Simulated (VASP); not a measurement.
**Pt3Br2: single point with PBE**

Pt3Br2:

```
CELL_PARAMETERS angstrom
4.23859 0.00000 0.00000
-2.11930 3.67073 0.00000
0.00000 0.00000 6.59456
ATOMIC_POSITIONS crystal
Pt 0.00000 0.00000 0.00000
Pt 0.33333 0.66667 0.64500
Pt 0.66667 0.33333 0.35500
Br 0.33333 0.66667 0.24500
Br 0.66667 0.33333 0.75500
```

| Item | Value |
| --- | --- |
| Program | VASP 6.6.1 |
| Task | single point |
| Functional | PBE |
| Potentials or basis | VASP PAW PBE potentials, release 64 (Pt, Br) |
| Cutoff | 500 eV |
| k mesh | 6 × 6 × 4 |
| Occupations | gaussian, width 0.1 eV |
| Spin | collinear spin |
| Starting moments | [1.0, 1.0, 1.0, 0.0, 0.0] μB |

| Quantity | Value |
| --- | --- |
| Pressure | 2.3 GPa |
| Largest force | 1.518 eV/Å |
| Band gap on the k mesh | zero (filled and empty bands overlap) |
| Net moment | 0.00 μB per cell |
| Valence electrons inside the program's atomic spheres | Pt 8.90, 9.15 (each value once); Br 4.75 |

Forces on the atoms (eV/Å):
```
Pt   0.000  0.000  0.000
Pt   0.000  0.000 -0.074
Pt   0.000  0.000  0.074
Br   0.000  0.000 -1.518
Br   0.000  0.000  1.518
```

Stress tensor (GPa, compression positive):
```
 3.71  0.00  0.00
 0.00  3.71  0.00
 0.00  0.00 -0.45
```

Levels at points of the mesh, in eV from the Fermi level:
Spin up:
```
           k point  band 18  band 19  band 20  band 21  band 22  band 23  band 24  band 25  band 26  band 27
(0.00, 0.00, 0.00)    -1.38    -1.19    -0.38    -0.05    -0.05     0.55     0.77     0.77     4.24     5.80
(0.50, 0.00, 0.00)    -1.28    -1.28    -1.04    -0.58     0.00     0.49     1.50     1.54     4.35     4.93
(0.00, 0.00, 0.50)    -0.59    -0.59     0.00     0.26     0.26     0.77     0.82     0.82     3.91     4.12
(0.50, 0.00, 0.50)    -1.28    -0.95    -0.57    -0.47    -0.29    -0.20     0.75     2.68     3.70     4.26
```
Spin down:
```tsv
k point	band 20	band 21	band 22	band 23	band 24	band 25
(0.00, 0.00, 0.00)	-0.38	-0.06	-0.06	0.55	0.77	0.77
(0.50, 0.00, 0.00)	-1.04	-0.58	0.00	0.49	1.50	1.54
(0.00, 0.00, 0.50)	0.00	0.26	0.26	0.77	0.82	0.82
(0.50, 0.00, 0.50)	-0.57	-0.47	-0.29	-0.21	0.75	2.68
```

Wall time 3.3 min on 1 thread of Intel Xeon 8481C, with other jobs on the host, peak memory 0.31 GiB.

Caveat: spin-orbit coupling is left out, which moves the levels of the heavy elements; forces of over 1 eV/Å act on the atoms, so gaps and moduli don't describe the material at rest.
